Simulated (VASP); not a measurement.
Runs of VASP 6.6.1 on TiN. The structure is that of space group Fm-3m (No. 225), or close to it. The cells are those of the table. 

```tsv
task	cell	k mesh	gap on the mesh (eV)	pressure (GPa)	relaxed volume (Å³/atom)
single point	a = 2.977 Å, angles 60.0°, 2 atoms	8 × 8 × 8	none	-7.2	-
relaxation of cell and atoms	relaxed from a = 2.977 Å, angles 60.0°, 2 atoms	8 × 8 × 8	none	-0.1	9.11
single point	a = 2.951 Å, angles 60.0°, 2 atoms	8 × 8 × 8	none	0.9	-
relaxation of cell and atoms	relaxed from a = 2.951 Å, angles 60.0°, 2 atoms	18 × 18 × 18	none	0.0	(a)
```

Alike in all rows: level LDA; potentials or basis VASP PAW LDA potentials, release 64 (Ti_sv, N); no spin polarisation; cutoff (eV) 600; smearing gaussian 0.1 eV.

Task: Estimate the missing entries.

Result: (a) 9.10.

Caveats: an odd number of electrons without spin polarisation forces a metal; a magnetic or distorted state may lie lower; the cell stands under tension (at least some runs).

A gap of «none» marks levels without a gap at the run's occupations.

Time and hardware: 4 timed runs behind this (inputs of 2 atoms) took 10 to 97 s of wall time each, on one MPI rank of Intel Xeon (Emerald Rapids) or Intel Xeon 8481C. The hosts were shared with other jobs.
